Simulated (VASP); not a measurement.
Here is a VASP 6.6.1 calculation.

The input INCAR:

```
ALGO = Normal ; EDIFF = 1E-6
ENCUT = 600 ; GGA = PE
GGA_COMPAT = False ; ISIF = 2
ISMEAR = 0 ; ISPIN = 2
LASPH = True ; LCHARG = True
LELF = True ; LORBIT = 11
LREAL = False ; LVHAR = True
LWAVE = False ; MAGMOM = 0 0 0 0 1 1
NBANDS = 27 ; NELM = 200
PREC = Accurate ; SIGMA = 0.1
```

File KPOINTS:

```
k-points
0
Gamma
  6 4 2
```

Contents of POSCAR:

```
BeSO
1.0
    2.6946656464      0.0000000000      0.0000000000
    0.0008887877      4.6253037146      0.0000000000
   -0.0926605793     -0.0252894289      8.6416339968
Be S O
2 2 2
Direct
    0.0387486645      0.9857291542      0.1695323252
    0.5390227336      0.4863601758      0.1697754778
    0.6752823657      0.7902623222      0.7224286868
    0.6691091705      0.4344476163      0.5990696318
    0.0390427820      0.6516345237      0.1697723097
    0.5387942837      0.1515662078      0.1694234686
```

Potentials or basis: VASP PAW PBE potentials, release 64 (Be, S, O).

Command:

```sh
$ cat potpaw_PBE.64/Be/POTCAR potpaw_PBE.64/S/POTCAR potpaw_PBE.64/O/POTCAR > POTCAR
$ mpirun -np 1 vasp_std > vasp.out
```

Estimate the net moment.

-0.25 μB per cell.

Estimate the pressure.

-0.7 GPa.

Predict the largest force.

0.270 eV/Å.

Stress tensor (GPa, compression positive):
```
-3.55 -0.04 -0.02
-0.04  1.21  0.28
-0.02  0.28  0.29
```

Caveat: the k points lie up to 0.39 Å⁻¹ apart; a moment this small can come from the mesh or the smearing.

The PBE single point behind this (6 atoms in its input) took 4.8 min of wall time on one MPI rank of virtual AMD Turin. The host was shared with other jobs, which can slow a run.
